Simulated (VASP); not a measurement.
# ZnO2 in VASP: notebook

ZnO2 is run at these levels: PBE+D3(BJ); tasks: single point.

All numbers are computed with VASP 6.6.1; they aren't measurements. Logs are shortened: lines on timing, memory, paths and dates and some standing lists are left out, and cuts for length are marked.

### 1 The cell of the first run

The cell holds a sheet with vacuum, 6 atoms: a = 2.882 Å, b = 2.882 Å, c = 21.000 Å, α = 90.00°, β = 90.00°, γ = 120.00°.

### 2 Single point, PBE+D3(BJ), collinear spin, ferromagnetic start

File INCAR:

```
SYSTEM = ZnO2
PREC = Accurate
ENCUT = 1000
EDIFF = 1E-6
ISMEAR = 0
SIGMA = 0.1
LREAL = .False.
LASPH = .True.
NELM = 200
ALGO = Normal
ISIF = 2
LWAVE = .False.
LCHARG = .False.
ISPIN = 2
MAGMOM = 0 0 1 1 1 1
LORBIT = 11
LDIPOL = .True.
IDIPOL = 3
DIPOL = 0.5 0.5 0.500
GGA = PE
IVDW = 12
NBANDS = 37
GGA_COMPAT = .False.
NELMDL = -8
```

File KPOINTS:

```
regular mesh
0
Gamma
  6 6 1
  0 0 0
```

File POSCAR:

```
ZnO2
1.0
    2.8819234100      0.0000000000      0.0000000000
   -1.4409617000      2.4958191400      0.0000000000
    0.0000000000      0.0000000000     21.0000000000
Zn O
2 4
Direct
    0.6666666700      0.3333333300      0.3861667800
    0.0000000000      0.0000000000      0.6138332200
    0.0000000000      0.0000000000      0.4378571400
    0.3333333300      0.6666666700      0.3379854400
    0.3333333300      0.6666666700      0.5621428600
    0.6666666700      0.3333333300      0.6620145600
```

Potentials or basis: VASP PAW PBE potentials, release 64 (Zn, O_h).

Run with:

```console
$ cat potpaw_PBE.64/Zn/POTCAR potpaw_PBE.64/O_h/POTCAR > POTCAR
$ mpirun -np 1 vasp_std > vasp.out
```

OUTCAR:

```text
SYSTEM = ZnO2
   PREC = Accurate
   ENCUT = 1000
   EDIFF = 1E-6
   ISMEAR = 0
   LREAL = .False.
   LASPH = .True.
   NELM = 200
   ISIF = 2
   ISPIN = 2
   LORBIT = 11
   GGA = PE
   IVDW = 12
   NELMDL = -8
 IVDW          = 12

 ion  position               nearest neighbor table
   1  0.667  0.333  0.386-   4 1.95   4 1.95   4 1.95   3 1.99   3 1.99   3 1.99
   2  0.000  0.000  0.614-   6 1.95   6 1.95   6 1.95   5 1.99   5 1.99   5 1.99
   3  0.000  0.000  0.438-   1 1.99   1 1.99   1 1.99
   4  0.333  0.667  0.338-   1 1.95   1 1.95   1 1.95
   5  0.333  0.667  0.562-   2 1.99   2 1.99   2 1.99
   6  0.667  0.333  0.662-   2 1.95   2 1.95   2 1.95

  LATTYP: Found a hexagonal cell.
 ALAT       =     2.8819234100
 C/A-ratio  =     7.2868001721

  Lattice vectors:

 A1 = (   2.8819234100,   0.0000000000,   0.0000000000)
 A2 = (  -1.4409617000,   2.4958191400,   0.0000000000)
 A3 = (   0.0000000000,   0.0000000000,  21.0000000000)

Analysis of symmetry for initial positions (statically):
=====================================================================
 Subroutine PRICEL returns:
 Original cell was already a primitive cell.

 Routine SETGRP: Setting up the symmetry group for a
 hexagonal supercell.

 Subroutine GETGRP returns: Found  6 space group operations
 (whereof  6 operations were pure point group operations)
 out of a pool of 24 trial point group operations.

The static configuration has the point symmetry C_3v.

Analysis of symmetry for dynamics (positions and initial velocities):
=====================================================================
 Subroutine PRICEL returns:
 Original cell was already a primitive cell.

 Routine SETGRP: Setting up the symmetry group for a
 hexagonal supercell.

 Subroutine GETGRP returns: Found  6 space group operations
 (whereof  6 operations were pure point group operations)
 out of a pool of 24 trial point group operations.

The dynamic configuration has the point symmetry C_3v.

Analysis of structural, dynamic, and magnetic symmetry:
=====================================================================
 Subroutine PRICEL returns:
 Original cell was already a primitive cell.

 Routine SETGRP: Setting up the symmetry group for a
 hexagonal supercell.

 Subroutine GETGRP returns: Found  6 space group operations
 (whereof  6 operations were pure point group operations)
 out of a pool of 24 trial point group operations.

The overall configuration has the point symmetry C_3v.

 Subroutine INISYM returns: Found  6 space group operations
 (whereof  6 operations are pure point group operations),
 and found     1 'primitive' translations

----------------------------------------------------------------------------------------

                                     Primitive cell

  volume of cell :     151.0480

  direct lattice vectors                    reciprocal lattice vectors
     2.881923410  0.000000000  0.000000000     0.346990484  0.200335028  0.000000000
    -1.440961700  2.495819140  0.000000000     0.000000000  0.400670058  0.000000000
     0.000000000  0.000000000 21.000000000     0.000000000  0.000000000  0.047619048

  length of vectors
     2.881923410  2.881923628 21.000000000     0.400670089  0.400670058  0.047619048

  position of ions in fractional coordinates (direct lattice)
     0.666666670  0.333333330  0.386166780
     0.000000000  0.000000000  0.613833220
     0.000000000  0.000000000  0.437857140
     0.333333330  0.666666670  0.337985440
     0.333333330  0.666666670  0.562142860
     0.666666670  0.333333330  0.662014560

  ion indices of the primitive-cell ions
   primitive index   ion index
                 1           1
                 2           2
                 3           3
                 4           4
                 5           5
                 6           6

----------------------------------------------------------------------------------------

 KPOINTS: regular mesh

[... 32 lines left out ...]
   number of dos      NEDOS =    301   number of ions     NIONS =      6
   total plane-waves  NPLWV = 201600
   dimension x,y,z NGX =    30 NGY =   30 NGZ =  224
   dimension x,y,z NGXF=    60 NGYF=   60 NGZF=  448
   ions per type =               2   4
   NGX,Y,Z   is equivalent  to a cutoff of  17.31, 17.31, 17.73 a.u.
   NGXF,Y,Z  is equivalent  to a cutoff of  34.61, 34.61, 35.47 a.u.
 SYSTEM =  ZnO2
   PREC   = accura    normal or accurate (medium, high low for compatibility)
   ISTART =      0    job   : 0-new  1-cont  2-samecut
   ICHARG =      2    charge: 1-file 2-atom 10-const
   ISPIN  =      2    spin polarized calculation?
   LNONCOLLINEAR =      F non collinear calculations
   LSORBIT =      F    spin-orbit coupling
   LASPH  =      T    aspherical Exc in radial PAW
   ENCUT  = 1000.0 eV  73.50 Ry    8.57 a.u.   7.43  7.43 54.15*2*pi/ulx,y,z
   NELM   =    200;   NELMIN=  2; NELMDL= -8     # of ELM steps
   EDIFF  = 0.1E-05   stopping-criterion for ELM
   LREAL  =      F    real-space projection
   EDIFFG = 0.1E-04   stopping-criterion for IOM
   NSW    =      0    number of steps for IOM
   IBRION =     -1    ionic relax: 0-MD 1-quasi-New 2-CG
   NFREE  =      0    steps in history (QN), initial steepest desc. (CG)
   ISIF   =      2    stress and relaxation
   ISYM   =      2    0-nonsym 1-usesym 2-fastsym
   POTIM  = 0.5000    time-step for ionic-motion
   TEBEG  =    0.0;   TEEND  =   0.0 temperature during run
   PSTRESS=    0.0 pullay stress
   NELECT =      48.0000    total number of electrons
   NUPDOWN=      -1.0000    fix difference up-down
   EMIN   =  10.00;   EMAX   =-10.00  energy-range for DOS
   EFERMI =   0.00;   METHOD = LEGACY
   ISMEAR =     0;   SIGMA  =   0.10  broadening in eV -4-tet -1-fermi 0-gaus
   EFERMI_NEDOS =   21; number of points for ismear=-14 and -15
   IALGO  =     38    algorithm
   IMIX   =      4    mixing-type and parameters
     AMIX     =   0.40;   BMIX     =  1.00
     AMIX_MAG =   1.60;   BMIX_MAG =  1.00
  volume/ion in A,a.u.               =      25.17       169.89
  Fermi-wavevector in a.u.,A,eV,Ry     =   1.117164  2.111134 16.980827  1.248056
  Thomas-Fermi vector in A             =   2.253784
   LORBIT       =     11    0 simple, 1 ext, 2 COOP (PROOUT), +10 PAW based schemes
   GGA     = PE    functional components
   LHFCALC =     F    Hartree Fock is set to
   AEXX    =    0.0000 exact exchange contribution
   IVDW    =    12    specifies the selected vdW correction
   LEPSILON=     F    determine dielectric tensor
   LRPA    =     F    only Hartree local field effects (RPA)
 spin polarized calculation
 Gauss-broadening in eV      SIGMA  =   0.10
  energy-cutoff  :     1000.00
  volume of cell :      151.05
 maximum number of plane-waves:     10915
 NGX is ok and might be reduce to    30

 dipolmoment           0.000000      0.000000     -0.001170 electrons x Angstroem

 number of electron      48.0000002 magnetization       3.9999819

 dipolmoment           0.000000      0.000000      0.000278 electrons x Angstroem

 Free energy of the ion-electron system (eV)
  ---------------------------------------------------
  ext. energy  EPLUGINS =         0.00000000
  ---------------------------------------------------
  free energy    TOTEN  =       -23.00618279 eV

  energy without entropy =      -22.99706428  energy(sigma->0) =      -23.00162354

 E-fermi :  -4.0935     XC(G=0):  -5.1104

 val. band max:       -4.1219491728   @ k =   0.0000   0.0000   0.0000
 cond. band min:      -4.0585908491   @ k =   0.1667   0.0000   0.0000
 fundamental gap:      0.0633583238
 Fermi energy:        -4.0934512766

 spin component 1

 k-point     1 :       0.0000    0.0000    0.0000
  band No.  band energies     occupation
      1     -23.4683      1.00000
      2     -23.3981      1.00000
      3     -21.8719      1.00000
      4     -21.7593      1.00000
      5     -11.1356      1.00000
      6     -11.1356      1.00000
[... 262 lines left out ...]
     35      10.0450      0.00000
     36      10.3057      0.00000
 Fermi energy:        -4.0934512766

 spin component 2

 k-point     1 :       0.0000    0.0000    0.0000
  band No.  band energies     occupation
      1     -22.2860      1.00000
      2     -22.2180      1.00000
      3     -20.4864      1.00000
      4     -20.3533      1.00000
      5     -10.6253      1.00000
      6     -10.6078      1.00000
[... 262 lines left out ...]
     35      10.3025      0.00000
     36      10.5199      0.00000
 [bands above 36 left out]

------------------------ aborting loop because EDIFF is reached ----------------------------------------

 vacuum level on the upper side and lower side of the slab       (xc-potential included)         0.002        -0.005

 Edisp (eV)   -0.78866

 E8    (eV) :    -0.2810

  FORCE on cell =-STRESS in cart. coord.  units (eV):
  Direction    XX          YY          ZZ          XY          YZ          ZX
  --------------------------------------------------------------------------------------
  -------------------------------------------------------------------------------------
  Total       7.56824     7.56825     0.17884     0.00000    -0.00000    -0.00000
  in kB      80.27695    80.27697     1.89702     0.00000    -0.00000    -0.00000
  external pressure =       54.15 kB  Pullay stress =        0.00 kB

 VOLUME and BASIS-vectors are now :
 -----------------------------------------------------------------------------
  energy-cutoff  :     1000.00
  volume of cell :      151.05
      direct lattice vectors                 reciprocal lattice vectors
     2.881923410  0.000000000  0.000000000     0.346990484  0.200335028  0.000000000
    -1.440961700  2.495819140  0.000000000     0.000000000  0.400670058  0.000000000
     0.000000000  0.000000000 21.000000000     0.000000000  0.000000000  0.047619048

 POSITION                                       TOTAL-FORCE (eV/Angst)
 -----------------------------------------------------------------------------------
      1.44096      0.83194      8.10950         0.000000     -0.000000      0.518910
      0.00000      0.00000     12.89050         0.000000     -0.000000     -0.512287
      0.00000      0.00000      9.19500         0.000000     -0.000000     -0.022497
     -0.00000      1.66388      7.09769        -0.000000      0.000000     -0.383593
     -0.00000      1.66388     11.80500         0.000000     -0.000000      0.017688
      1.44096      0.83194     13.90231        -0.000000      0.000000      0.381778
 -----------------------------------------------------------------------------------
    total drift:                                0.000027     -0.000015      0.000001

  FREE ENERGIE OF THE ION-ELECTRON SYSTEM (eV)
  ---------------------------------------------------
  free  energy   TOTEN  =       -23.7948477444 eV

  energy  without entropy=      -23.7857292351  energy(sigma->0) =      -23.79028849

 vacuum level on the upper side and lower side of the slab         3.824         3.816

 total charge

# of ion       s       p       d       tot
------------------------------------------
    1        0.511   0.652   9.804  10.967
    2        0.511   0.652   9.804  10.967
    3        1.083   2.215   0.000   3.298
    4        1.077   2.235   0.000   3.312
    5        1.083   2.215   0.000   3.298
    6        1.077   2.235   0.000   3.312
--------------------------------------------------
tot          5.342  10.204  19.609  35.155

 magnetization (x)

# of ion       s       p       d       tot
------------------------------------------
    1       -0.032  -0.037   0.301   0.232
    2       -0.032  -0.037   0.301   0.232
    3        0.011   0.565   0.000   0.576
    4        0.010   0.513   0.000   0.523
    5        0.011   0.566   0.000   0.577
    6        0.010   0.513   0.000   0.522
--------------------------------------------------
tot         -0.023   2.083   0.601   2.662
```

It took 9.9 min on 1 thread of Intel Xeon Platinum 8375C at 2.90GHz (Ice Lake), shared host; peak memory 0.72 GiB.

What came out:

```yaml
Free_energy: -23.7948 eV
Largest_force: 0.519 eV/Å
Band_gap_on_the_k_mesh: 0.06 eV (least direct gap 0.08 eV)
Net_moment: 4.00 μB per cell
Site_moments: Zn +0.23; O +0.58, +0.52 (each value once) μB
Valence_electrons_inside_the_program's_atomic_spheres: Zn 10.97; O 3.30, 3.31 (each value once)
Dispersion_energy_per_atom: -0.131 eV
```

Forces in eV/Å, atoms in the order of the input:
```
Zn   0.000  0.000  0.519
Zn   0.000  0.000 -0.512
O    0.000  0.000 -0.022
O    0.000  0.000 -0.384
O    0.000  0.000  0.018
O    0.000  0.000  0.382
```

### 3 Single point, PBE+D3(BJ), collinear spin, ferromagnetic start

This run uses another cell than the first one.

File INCAR:

```
SYSTEM = ZnO2
  ALGO = Normal
  DIPOL = 0.5 0.5 0.281
  EDIFF = 1E-6
  ENCUT = 520
  GGA = PE
  IDIPOL = 3
  ISIF = 2
  ISMEAR = 0
  ISPIN = 2
  IVDW = 12
  LASPH = .True.
  LCHARG = .True.
  LDIPOL = .True.
  LELF = .True.
  LORBIT = 11
  LREAL = .False.
  LVACPOTAV = .True.
  LVHAR = .True.
  LWAVE = .False.
  MAGMOM = 0.23 0.23 0.94 0.89 0.95 0.89
  NBANDS = 37
  NELM = 150
  PREC = Accurate
  SIGMA = 0.1
```

File KPOINTS:

```
k-points
0
Gamma
  12 12 1
  0 0 0
```

File POSCAR:

```
ZnO2
1.0
    3.1019662679     -0.0000000031      0.0000000000
   -1.5509831313      2.6863815913      0.0000000000
    0.0000000000      0.0000000000     37.4092230400
Zn O
2 4
Direct
    0.6666666667      0.3333333333      0.2280638276
    0.0000000000      0.0000000000      0.3332040664
    0.0000000000      0.0000000000      0.2535167351
    0.3333333333      0.6666666667      0.2031210383
    0.3333333333      0.6666666667      0.3080326341
    0.6666666667      0.3333333333      0.3581383748
```

Potentials or basis: VASP PAW PBE potentials, release 64 (Zn, O).

Run with:

```console
$ cat potpaw_PBE.64/Zn/POTCAR potpaw_PBE.64/O/POTCAR > POTCAR
$ mpirun -np 1 vasp_std > vasp.out
```

Wall time 18 min (1 thread of Intel Xeon 8481C, shared host); peak memory 0.71 GiB.

It converged, with:

```
Free energy                                           : -24.3772 eV
Largest force                                         : 0.084 eV/Å
Band gap on the k mesh                                : zero (filled and empty bands overlap)
Net moment                                            : 4.00 μB per cell
Site moments                                          : Zn +0.17; O +0.80, +0.76, +0.81 (each value once) μB
Valence electrons inside the program's atomic spheres : Zn 10.79, 10.80; O 4.84
Dispersion energy per atom                            : -0.128 eV
Work function of the upper face                       : 7.54 eV
Work function of the lower face                       : 7.54 eV
```

Forces on the atoms (eV/Å):
```
Zn   0.000  0.000 -0.003
Zn   0.000  0.000  0.005
O    0.000  0.000  0.084
O    0.000  0.000 -0.079
O    0.000  0.000 -0.083
O    0.000  0.000  0.075
```

Levels at points of the mesh, in eV from the Fermi level:
Spin up:
| k point | band 24 | band 25 | band 26 | band 27 | band 28 | band 29 |
| --- | --- | --- | --- | --- | --- | --- |
| (0.00, 0.00, 0.00) | -0.78 | -0.68 | -0.68 | 4.79 | 5.54 | 7.14 |
| (0.50, 0.00, 0.00) | -1.03 | -0.72 | -0.48 | 8.40 | 8.51 | 10.04 |
Spin down:
```tsv
k point	band 19	band 20	band 21	band 22	band 23	band 24	band 25	band 26
(0.00, 0.00, 0.00)	-0.64	-0.47	-0.47	0.36	0.36	0.44	0.48	0.48
(0.50, 0.00, 0.00)	-2.34	-2.07	-0.82	-0.59	0.42	0.46	0.71	0.75
```

### 4 Single point, PBE+D3(BJ)

File INCAR:

```
  ALGO = Normal
  DIPOL = 0.5 0.5 0.500
  EDIFF = 1E-6
  ENCUT = 520
  GGA = PE
  GGA_COMPAT = False
  IDIPOL = 3
  ISIF = 2
  ISMEAR = 0
  IVDW = 12
  LASPH = True
  LCHARG = False
  LDIPOL = True
  LREAL = False
  LWAVE = False
  NBANDS = 33
  NELM = 120
  NELMDL = -8
  PREC = Accurate
  SIGMA = 0.1
```

File KPOINTS:

```
k-points
0
Gamma
  6 6 1
```

File POSCAR:

```
ZnO2
1.0
    2.8819234100      0.0000000000      0.0000000000
   -1.4409617000      2.4958191400      0.0000000000
    0.0000000000      0.0000000000     21.0000000000
Zn O
2 4
Direct
    0.6666666700      0.3333333300      0.3861667800
    0.0000000000      0.0000000000      0.6138332200
    0.0000000000      0.0000000000      0.4378571400
    0.3333333300      0.6666666700      0.3379854400
    0.3333333300      0.6666666700      0.5621428600
    0.6666666700      0.3333333300      0.6620145600
```

Run with:

```console
$ cat potpaw_PBE.64/Zn/POTCAR potpaw_PBE.64/O/POTCAR > POTCAR
$ mpirun -np 1 vasp_std > vasp.out
```

It used 170 s of CPU time on 1 thread of Intel Xeon 8481C, on a shared host.

Results (log left out):

```
Free energy                : -23.2013 eV
Largest force              : 0.568 eV/Å
Band gap on the k mesh     : zero (bands 24 and 25 overlap by 0.48 eV)
Dispersion energy per atom : -0.131 eV
```

Forces on the atoms (eV/Å):
```
Zn   0.000  0.000  0.568
Zn   0.000  0.000 -0.485
O    0.000  0.000  0.036
O    0.000  0.000 -0.385
O    0.000  0.000 -0.101
O    0.000  0.000  0.367
```

Levels at points of the mesh, in eV from the Fermi level:
| k point | band 22 | band 23 | band 24 | band 25 | band 26 | band 27 |
| --- | --- | --- | --- | --- | --- | --- |
| (0.00, 0.00, 0.00) | -0.60 | 0.39 | 0.39 | 0.42 | 0.42 | 6.13 |
| (0.50, 0.00, 0.00) | -1.56 | -0.03 | 0.12 | 0.29 | 0.36 | 9.85 |

Caveat: the k points lie up to 0.42 Å⁻¹ apart.

### 5 Summary

| potentials or basis | spin | cell | k mesh | cutoff (eV) | gap on the mesh (eV) | moment (μB) | largest force (eV/Å) |
| --- | --- | --- | --- | --- | --- | --- | --- |
| VASP PAW PBE potentials, release 64 (Zn, O_h) | collinear, ferromagnetic start | a = 2.882, b = 2.882, c = 21.000 Å, angles 90.0, 90.0, 120.0°, 6 atoms, atomic positions A | 6 × 6 × 1 | 1000 | 0.06 | 4.00 | 0.52 |
| VASP PAW PBE potentials, release 64 (Zn, O) | collinear, ferromagnetic start | a = 3.102, b = 3.102, c = 37.409 Å, angles 90.0, 90.0, 120.0°, 6 atoms, atomic positions B | 12 × 12 × 1 | 520 | none | 4.00 | 0.08 |
| VASP PAW PBE potentials, release 64 (Zn, O) | off | a = 2.882, b = 2.882, c = 21.000 Å, angles 90.0, 90.0, 120.0°, 6 atoms, atomic positions A | 6 × 6 × 1 | 520 | none | - | 0.57 |

Alike in all rows: task single point; level PBE+D3(BJ); smearing gaussian 0.1 eV.

Caveats: some runs use coarse meshes.

Absolute energies hang on the potentials; compare differences alone.

The gap in the log of VASP goes by the Fermi energy; the results here count the filled bands.